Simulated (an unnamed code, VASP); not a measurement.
**Two plane-wave programs on Te2Mo**

Contents of POSCAR:

```
Te2Mo
1.0
    3.4901339362      0.0000000000      0.0000000000
   -1.7450669681      3.0225446514      0.0000000000
    0.0000000000      0.0000000000     31.5341825584
Mo Te
1 2
Direct
    0.3333333333      0.6666666667      0.2854045759
    0.6666666667      0.3333333333      0.3429632458
    0.6666666667      0.3333333333      0.2278459061
```

Contents of INCAR.step1:

```
SYSTEM = Te2Mo
PREC     = Accurate       ! precision mode
ENCUT    = 520            ! plane-wave cutoff, eV
EDIFF    = 1E-5           ! SCF threshold, eV
ISMEAR   = 0              ! smearing method
SIGMA    = 0.01           ! smearing width, eV
LREAL    = .False.        ! projectors in reciprocal space
LASPH    = .True.         ! aspherical terms in the spheres
NELM     = 80             ! most SCF steps
ALGO     = Normal         ! electronic algorithm
ISIF     = 2              ! what is computed and relaxed
LWAVE    = .True.         ! write WAVECAR
LDIPOL   = .True.       
IDIPOL   = 3            
DIPOL    = 0.5 0.5 0.285
NBANDS   = 20             ! bands
GGA      = PE             ! functional
```

INCAR.step2

```
SYSTEM = Te2Mo
PREC     = Accurate       ! precision mode
ENCUT    = 520            ! plane-wave cutoff, eV
EDIFF    = 1E-7           ! SCF threshold, eV
ISMEAR   = 0              ! smearing method
SIGMA    = 0.01           ! smearing width, eV
LREAL    = .False.        ! projectors in reciprocal space
LASPH    = .True.         ! aspherical terms in the spheres
NELM     = 80             ! most SCF steps
ALGO     = Normal         ! electronic algorithm
ISIF     = 2              ! what is computed and relaxed
LWAVE    = .False.        ! write WAVECAR
LCHARG   = .True.         ! write CHGCAR
LDIPOL   = .True.       
IDIPOL   = 3            
DIPOL    = 0.5 0.5 0.285
GGA      = PE             ! functional
LHFCALC  = .True.         ! exact exchange
HFSCREEN = 0.2079         ! screening, 1/A
PRECFOCK = Normal       
LELF     = .True.         ! ELF
LVHAR    = .True.       
LVACPOTAV= .True.       
NBANDS   = 20             ! bands
ISTART   = 1
```

The input KPOINTS:

```
regular mesh
0
Gamma
  6 6 1
  0 0 0
```

Input for the unnamed code:

```yaml
crystal:
  lattice:
    - [3.4901339362, 0.0, 0.0]
    - [-1.7450669681, 3.0225446514, 0.0]
    - [0.0, 0.0, 31.5341825584]
  atoms:
    - { symbol: Mo, position: [0.3333333333, 0.6666666667, 0.2854045759] }
    - { symbol: Te, position: [0.6666666667, 0.3333333333, 0.3429632458] }
    - { symbol: Te, position: [0.6666666667, 0.3333333333, 0.2278459061] }
  periodic: [true, true, false]
kpoints:
  mp_grid: { grid: [6, 6, 1] }
  band_path:
    path:
      - [0.0, 0.0, 0.0]
      - [0.5, 0.0, 0.0]
      - [0.3333333333, 0.3333333333, 0.0]
      - [0.190104, 0.190104, 0.0]
    npoints: 1
hamiltonian:
  xc: hse06
scf:
  occupations: { method: fixed }
  n_extra_bands: 4
output:
  forces: true
  stress: true
  eigenvalues: true
```

Change from the starting cell: hydrostatic strain -2.0%.

Alike in both runs: task single point; functional HSE06; k mesh 6 × 6 × 1; no spin polarisation.

|  | VASP | unnamed code |
| --- | --- | --- |
| version | VASP 6.6.1 | unnamed code |
| potentials or method | VASP PAW PBE potentials, release 64 (Mo_sv, Te) | plane waves, PAW |
| plane-wave cutoff (eV) | 520 | 420 |
| occupations | gaussian, width 0.01 eV | fixed |
| valence electrons in the cell | 26 | 46 |

```tsv
	VASP	unnamed code	unnamed code less VASP
gap on the k mesh at the Fermi level (eV)	1.67	1.67	0.000
rms of the force components (eV/Å)	0.150	0.139	-0.0101
```

Atom by atom the forces differ by 0.010 eV/Å (rms over components). VASP's potentials hold 26 valence electrons a cell and the unnamed code's 46, so a difference there can come from the potentials and not from the codes. The unnamed code's warnings: stress exchange threshold loose, stress scf threshold loose.

Spin-orbit coupling is off throughout.

How long it took:

|  | unnamed code | VASP |
| --- | --- | --- |
| wall time | 90 s | not given |
| run on | 2 threads | 1 core |
| processor | AMD EPYC 7R13 (Zen 3) | AMD EPYC 7R13 |
| GPUs | 1 NVIDIA H100 GPU | none |
| launch command | not recorded | `mpirun -np 1 vasp_std > vasp.out` |

Each run was timed once on a host shared with other jobs, which can slow it. A run may also have computed things that aren't shown. The unnamed code was a development build. These times show the scale of the cost.
